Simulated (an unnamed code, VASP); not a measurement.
ZrV2: VASP beside the unnamed code

The input POSCAR:

```
ZrV2
1.0
    0.0000000000      3.7574664476      3.7574664476
    3.7574664476      0.0000000000      3.7574664476
    3.7574664476      3.7574664476      0.0000000000
Zr V
2 4
Direct
    0.5000000000      0.5000000000      0.5000000000
    0.7500000000      0.7500000000      0.7500000000
    0.1250000000      0.1250000000      0.1250000000
    0.6250000000      0.1250000000      0.1250000000
    0.1250000000      0.1250000000      0.6250000000
    0.1250000000      0.6250000000      0.1250000000
```

INCAR.step1

```
ALGO = Normal
EDIFF = 1E-4
ENCUT = 520
GGA = PE
ISMEAR = 0
ISPIN = 2
LASPH = True
LCHARG = False
LMAXMIX = 4
LREAL = False
LWAVE = True
MAGMOM = -0.22 -0.22 1.01 1.01 1.01 1.01
NBANDS = 51
NELM = 150
PREC = Accurate
SIGMA = 0.1
```

The input INCAR.step2:

```
ALGO = Normal
EDIFF = 1E-7
ENCUT = 520
ISIF = 2
ISMEAR = 0
ISPIN = 2
ISTART = 1
LASPH = True
LCHARG = False
LMAXMIX = 4
LMIXTAU = True
LORBIT = 11
LREAL = False
LWAVE = False
MAGMOM = -0.22 -0.22 1.01 1.01 1.01 1.01
METAGGA = R2SCAN
NBANDS = 51
NELM = 150
PREC = Accurate
SIGMA = 0.1
```

KPOINTS

```
k-points
0
Gamma
  8 8 8
```

Input for the unnamed code:

```yaml
crystal:
  lattice:
    - [0.0, 3.7574664476, 3.7574664476]
    - [3.7574664476, 0.0, 3.7574664476]
    - [3.7574664476, 3.7574664476, 0.0]
  atoms:
    - { symbol: Zr, position: [0.5, 0.5, 0.5], spin: -0.22 }
    - { symbol: Zr, position: [0.75, 0.75, 0.75], spin: -0.22 }
    - { symbol: V, position: [0.125, 0.125, 0.125], spin: 1.01 }
    - { symbol: V, position: [0.625, 0.125, 0.125], spin: 1.01 }
    - { symbol: V, position: [0.125, 0.125, 0.625], spin: 1.01 }
    - { symbol: V, position: [0.125, 0.625, 0.125], spin: 1.01 }
basis:
  ecutwfc: 500
kpoints:
  mp_grid: { grid: [8, 8, 8] }
hamiltonian:
  xc: r2scan
scf:
  occupations: { method: gaussian, width: 0.1 }
output:
  forces: true
  stress: true
  eigenvalues: true
  populations: true
magnetization:
  spin_polarized: true
```

Alike in both runs: task single point; functional r2SCAN; k mesh 8 × 8 × 8; occupations gaussian, width 0.1 eV; collinear spin.

```csv
,VASP,unnamed code
version,VASP 6.6.1,unnamed code
potentials or method,"VASP PAW PBE potentials, release 64 (Zr_sv, V_sv)","scalar-relativistic, plane waves, PAW"
plane-wave cutoff (eV),520,500
valence electrons in the cell,76,76
```

VASP gave:

| Property | Result |
| --- | --- |
| gap on the k mesh at the Fermi level (eV) | none |
| pressure (GPa) | -9.0 |
| net moment per atom (μB) | 0.00 |
| size of the moment on the site where the two differ most (μB) | 0.00 |

Problem. Estimate the unnamed code's values.

Solution. gap on the k mesh at the Fermi level (eV): none; pressure (GPa): -3.7; net moment per atom (μB): 0.69; size of the moment on the site where the two differ most (μB): 0.96.

The net moments are unlike, so the other rows may belong to different states. VASP's potentials were made for PBE, not for r2SCAN. Site moments also hang on the region over which each program counts them. A gap of «none» marks a metal or a gap that the smearing closes. The unnamed code's warnings: look outside group, minimisation memory short, stability check not made.

Run times:

- unnamed code: 124 s of wall time on 1 thread of an Arm Neoverse V2, started by `dft run input.yaml --threads 1 --pin off --max-ram 2560MiB --backend cpu --events-out ev --progress --plain --runs-dir out`.

Each run was timed once on a shared host, so it is rough. A time includes anything else that the run computed. The unnamed code was a development build. These times show the scale of the cost.
